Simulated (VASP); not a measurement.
# TiH2 (I4/mmm) in VASP: electric field gradients with PBEsol

Aim: the electric field gradients of TiH2 with PBEsol.

All numbers are computed with VASP 6.6.1; they aren't measurements. Logs are shortened: lines on timing, memory, paths and dates and some standing lists are left out, and cuts for length are marked.

**1. The cell of the first run**

The structure is tetragonal, space group I4/mmm (No. 139). Conventional cell: a = 3.193 Å, b = 3.193 Å, c = 4.267 Å, α = 90.00°, β = 90.00°, γ = 90.00°. Within 2.5 Å of Ti (site symmetry 4/mmm) lie 8 H at 1.92 Å. H (site symmetry -4m2) has 4 Ti at 1.92 Å and 6 H at 2.13 to 2.26 Å within 2.5 Å.

**2. Electric field gradients, PBEsol**

Input file INCAR:

```
PREC = Accurate
ENCUT = 400
EDIFF = 1E-8
ISMEAR = 0
SIGMA = 0.1
LREAL = F
LASPH = T
NELM = 120
ALGO = Normal
ISIF = 2
LWAVE = F
LCHARG = F
GGA = PS
LEFG = T
NBANDS = 14
GGA_COMPAT = F
```

Input file KPOINTS:

```
regular mesh
0
Gamma
  20 20 20
```

Input file POSCAR:

```
TiH2
1.0
   -1.5965000000      1.5965000000      2.1335000000
    1.5965000000     -1.5965000000      2.1335000000
    1.5965000000      1.5965000000     -2.1335000000
Ti H
1 2
Direct
    0.0000000000      0.0000000000      0.0000000000
    0.7500000000      0.2500000000      0.5000000000
    0.2500000000      0.7500000000      0.5000000000
```

Potentials or basis: VASP PAW PBE potentials, release 64 (Ti_sv, H).

Launch:

```
$ cat potpaw_PBE.64/Ti_sv/POTCAR potpaw_PBE.64/H/POTCAR > POTCAR
$ mpirun -np 1 vasp_std > vasp.out
```

OUTCAR:

```text
PREC = Accurate
   ENCUT = 400
   EDIFF = 1E-8
   ISMEAR = 0
   LREAL = F
   LASPH = T
   NELM = 120
   ISIF = 2
   GGA = PS

 ion  position               nearest neighbor table
   1  0.000  0.000  0.000-
   2  0.750  0.250  0.500-
   3  0.250  0.750  0.500-

  LATTYP: Found a body centered tetragonal cell.
 ALAT       =     3.1930000000
 C/A-ratio  =     1.3363607892

  Lattice vectors:

 A1 = (  -1.5965000000,   1.5965000000,   2.1335000000)
 A2 = (   1.5965000000,  -1.5965000000,   2.1335000000)
 A3 = (   1.5965000000,   1.5965000000,  -2.1335000000)

Analysis of symmetry for initial positions (statically):
=====================================================================
 Subroutine PRICEL returns:
 Original cell was already a primitive cell.

 Routine SETGRP: Setting up the symmetry group for a
 body centered tetragonal supercell.

 Subroutine GETGRP returns: Found 16 space group operations
 (whereof 16 operations were pure point group operations)
 out of a pool of 16 trial point group operations.

The static configuration has the point symmetry D_4h.

Analysis of symmetry for dynamics (positions and initial velocities):
=====================================================================
 Subroutine PRICEL returns:
 Original cell was already a primitive cell.

 Routine SETGRP: Setting up the symmetry group for a
 body centered tetragonal supercell.

 Subroutine GETGRP returns: Found 16 space group operations
 (whereof 16 operations were pure point group operations)
 out of a pool of 16 trial point group operations.

The dynamic configuration has the point symmetry D_4h.

 Subroutine INISYM returns: Found 16 space group operations
 (whereof 16 operations are pure point group operations),
 and found     1 'primitive' translations

----------------------------------------------------------------------------------------

                                     Primitive cell

  volume of cell :      21.7516

  direct lattice vectors                    reciprocal lattice vectors
    -1.596500000  1.596500000  2.133500000     0.000000000  0.313185092  0.234356691
     1.596500000 -1.596500000  2.133500000     0.313185092  0.000000000  0.234356691
     1.596500000  1.596500000 -2.133500000     0.313185092  0.313185092  0.000000000

  length of vectors
     3.106355863  3.106355863  3.106355863     0.391162320  0.391162320  0.442910605

  position of ions in fractional coordinates (direct lattice)
     0.000000000  0.000000000  0.000000000
     0.750000000  0.250000000  0.500000000
     0.250000000  0.750000000  0.500000000

  ion indices of the primitive-cell ions
   primitive index   ion index
                 1           1
                 2           2
                 3           3

----------------------------------------------------------------------------------------

 KPOINTS: regular mesh

Automatic generation of k-mesh.
 Grid dimensions read from file:
 generate k-points for:   20   20   20

 Generating k-lattice:

  Cartesian coordinates                     Fractional coordinates (reciprocal lattice)
     0.000000000  0.015659255  0.011717835     0.050000000  0.000000000  0.000000000
     0.015659255  0.000000000  0.011717835     0.000000000  0.050000000  0.000000000
     0.015659255  0.015659255  0.000000000     0.000000000  0.000000000  0.050000000

  Length of vectors
     0.019558116  0.019558116  0.022145530

  Shift w.r.t. Gamma in fractional coordinates (k-lattice)
     0.000000000  0.000000000  0.000000000

 Subroutine IBZKPT returns following result:
 ===========================================

 Found    641 irreducible k-points:

 Following reciprocal coordinates:
            Coordinates               Weight
  0.000000  0.000000  0.000000      1.000000
  0.050000  0.000000 -0.000000      8.000000
  0.100000  0.000000 -0.000000      8.000000
  0.150000  0.000000 -0.000000      8.000000
  0.200000  0.000000 -0.000000      8.000000
  0.250000  0.000000 -0.000000      8.000000
[... 16 lines left out ...]
 -0.400000  0.050000  0.000000     16.000000
 -0.350000  0.050000  0.000000     16.000000
 [... further k-points ...]
   k-points           NKPTS =    641   k-points in BZ     NKDIM =    641   number of bands    NBANDS=     14
   number of dos      NEDOS =    301   number of ions     NIONS =      3
   total plane-waves  NPLWV =   8000
   dimension x,y,z NGX =    20 NGY =   20 NGZ =   20
   dimension x,y,z NGXF=    40 NGYF=   40 NGZF=   40
   ions per type =               1   2
   NGX,Y,Z   is equivalent  to a cutoff of  10.70, 10.70, 10.70 a.u.
   NGXF,Y,Z  is equivalent  to a cutoff of  21.41, 21.41, 21.41 a.u.
 SYSTEM =  unknown system
   PREC   = accura    normal or accurate (medium, high low for compatibility)
   ISTART =      0    job   : 0-new  1-cont  2-samecut
   ICHARG =      2    charge: 1-file 2-atom 10-const
   ISPIN  =      1    spin polarized calculation?
   LNONCOLLINEAR =      F non collinear calculations
   LSORBIT =      F    spin-orbit coupling
   LASPH  =      T    aspherical Exc in radial PAW
   ENCUT  =  400.0 eV  29.40 Ry    5.42 a.u.   5.07  5.07  5.07*2*pi/ulx,y,z
   NELM   =    120;   NELMIN=  2; NELMDL= -5     # of ELM steps
   EDIFF  = 0.1E-07   stopping-criterion for ELM
   LREAL  =      F    real-space projection
   EDIFFG = 0.1E-06   stopping-criterion for IOM
   NSW    =      0    number of steps for IOM
   IBRION =     -1    ionic relax: 0-MD 1-quasi-New 2-CG
   NFREE  =      0    steps in history (QN), initial steepest desc. (CG)
   ISIF   =      2    stress and relaxation
   ISYM   =      2    0-nonsym 1-usesym 2-fastsym
   POTIM  = 0.5000    time-step for ionic-motion
   TEBEG  =    0.0;   TEEND  =   0.0 temperature during run
   PSTRESS=    0.0 pullay stress
   NELECT =      14.0000    total number of electrons
   NUPDOWN=      -1.0000    fix difference up-down
   EMIN   =  10.00;   EMAX   =-10.00  energy-range for DOS
   EFERMI =   0.00;   METHOD = LEGACY
   ISMEAR =     0;   SIGMA  =   0.10  broadening in eV -4-tet -1-fermi 0-gaus
   EFERMI_NEDOS =   21; number of points for ismear=-14 and -15
   IALGO  =     38    algorithm
   IMIX   =      4    mixing-type and parameters
     AMIX     =   0.40;   BMIX     =  1.00
     AMIX_MAG =   1.60;   BMIX_MAG =  1.00
  volume/ion in A,a.u.               =       7.25        48.93
  Fermi-wavevector in a.u.,A,eV,Ry     =   1.413472  2.671076 27.183139  1.997904
  Thomas-Fermi vector in A             =   2.535114
   LORBIT       =      0    0 simple, 1 ext, 2 COOP (PROOUT), +10 PAW based schemes
   GGA     = PS    functional components
   LHFCALC =     F    Hartree Fock is set to
   AEXX    =    0.0000 exact exchange contribution
   IVDW    =     0    specifies the selected vdW correction
   LEPSILON=     F    determine dielectric tensor
   LRPA    =     F    only Hartree local field effects (RPA)
 non-spin polarized calculation
 Gauss-broadening in eV      SIGMA  =   0.10
  energy-cutoff  :      400.00
  volume of cell :       21.75
 maximum number of plane-waves:       415
   NGX = 11   NGY = 11   NGZ = 11

 number of electron      14.0000014 magnetization

 Free energy of the ion-electron system (eV)
  ---------------------------------------------------
  ext. energy  EPLUGINS =         0.00000000
  ---------------------------------------------------
  free energy    TOTEN  =       -16.61699606 eV

  energy without entropy =      -16.60989639  energy(sigma->0) =      -16.61344622

 E-fermi :   7.5997     XC(G=0): -11.6944

 val. band max:        7.5995814213   @ k =  -0.1500  -0.2500   0.1000
 cond. band min:       7.6024614044   @ k =  -0.1500   0.5000   0.1000
 fundamental gap:      0.0028799831
 Fermi energy:         7.5996744544

 k-point     1 :       0.0000    0.0000    0.0000
  band No.  band energies     occupation
      1     -49.3913      2.00000
      2     -25.5824      2.00000
      3     -25.5824      2.00000
      4     -25.5610      2.00000
      5      -2.8506      2.00000
      6       7.2477      2.00000
      7       7.2477      2.00000
      8       7.5161      1.76261
      9       8.3312      0.00000
     10       8.8897      0.00000
     11       9.2915      0.00000
     12      21.8940      0.00000
     13      23.1081      0.00000
     14      23.1081      0.00000
[... 377 lines left out ...]
      1     -49.3474      2.00000
      2     -25.8732      2.00000
      3     -25.6322      2.00000
      4     -25.6008      2.00000
      5      -0.5909      2.00000
      6       3.1692      2.00000
      7       7.3719      1.99872
      8       7.7840      0.00916
      9       9.2647      0.00000
     10       9.5372      0.00000
     11      12.8491      0.00000
     12      15.6298      0.00000
     13      19.8068      0.00000
     14      21.5053      0.00000

 [... further k-points ...]
[... 5 lines left out ...]
  --------------------------------------------------------------------------------------
  -------------------------------------------------------------------------------------
  Total       -0.8598091     -0.8598091     -0.9378296      0.0000000     -0.0000000      0.0000000
  in kB      -63.3318439    -63.3318439    -69.0786785      0.0000000     -0.0000000      0.0000000
  external PRESSURE =     -65.2474554 kB  Pullay stress =       0.0000000 kB

 VOLUME and BASIS-vectors are now :
 -----------------------------------------------------------------------------
  energy-cutoff  :      400.00
  volume of cell :       21.75
      direct lattice vectors                 reciprocal lattice vectors
    -1.596500000  1.596500000  2.133500000     0.000000000  0.313185092  0.234356691
     1.596500000 -1.596500000  2.133500000     0.313185092  0.000000000  0.234356691
     1.596500000  1.596500000 -2.133500000     0.313185092  0.313185092  0.000000000

 POSITION                                       TOTAL-FORCE (eV/Angst)
 -----------------------------------------------------------------------------------
      0.00000      0.00000      0.00000        -0.000000     -0.000000      0.000000
     -0.00000      1.59650      1.06675        -0.000000      0.000000      0.000000
      1.59650     -0.00000      1.06675         0.000000     -0.000000     -0.000000
 -----------------------------------------------------------------------------------
    total drift:                               -0.000000     -0.000000      0.000000

  FREE ENERGIE OF THE ION-ELECTRON SYSTEM (eV)
  ---------------------------------------------------
  free  energy   TOTEN  =       -16.6169960628 eV

  energy  without entropy=      -16.6098963852  energy(sigma->0) =      -16.61344622

 Electric field gradients (V/A^2)
---------------------------------------------------------------------
 ion       V_xx      V_yy      V_zz      V_xy      V_xz      V_yz
---------------------------------------------------------------------
   1       1.412     1.412    -2.825     0.003     0.002     0.002
   2       0.029     0.029    -0.058    -0.003    -0.003    -0.003
   3       0.029     0.029    -0.058    -0.003    -0.003    -0.003
---------------------------------------------------------------------

 Electric field gradients after diagonalization (V/A^2)
 (convention: |V_zz| > |V_xx| > |V_yy|)
----------------------------------------------------------------------
 ion       V_xx      V_yy      V_zz     asymmetry (V_yy - V_xx)/ V_zz
----------------------------------------------------------------------
   1       1.416     1.409    -2.825       0.002
   2       0.032     0.026    -0.058       0.094
   3       0.032     0.026    -0.058       0.094
----------------------------------------------------------------------

           NMR quadrupolar parameters

 Cq : quadrupolar parameter    Cq=e*Q*V_zz/h
 eta: asymmetry parameters     (V_yy - V_xx)/ V_zz
 Q  : nuclear electric quadrupole moment in mb (millibarn)
----------------------------------------------------------------------
 ion       Cq(MHz)       eta       Q (mb)
----------------------------------------------------------------------
   1      -0.007       0.002       1.000
   2      -0.000       0.094       1.000
   3      -0.000       0.094       1.000
----------------------------------------------------------------------
```

Wall time 1.8 min (1 thread of Intel Xeon 8481C, shared host); peak memory 0.24 GiB.

Results:

| Quantity | Value |
| --- | --- |
| Free energy | -16.6170 eV |
| Pressure | -6.5 GPa |
| Band gap on the k mesh | zero (bands 7 and 8 overlap by 0.59 eV) |
| Largest electric field gradient by atom | Ti -2.8; H -0.1 V/Å² |

Electric field gradients, principal values (V/Å²):
| atom | least | middle | greatest (by size) |
| --- | --- | --- | --- |
| 1 Ti | 1.409 | 1.416 | -2.825 |
| 2 H | 0.026 | 0.032 | -0.058 |
| 3 H | 0.026 | 0.032 | -0.058 |

Caveat: the cell stands under tension; without QUAD_EFG the Cq values of the log hold for a quadrupole moment of 1 mb, not for the nuclei; the PAW data sets were made with another functional, which shifts forces and pressure a little.
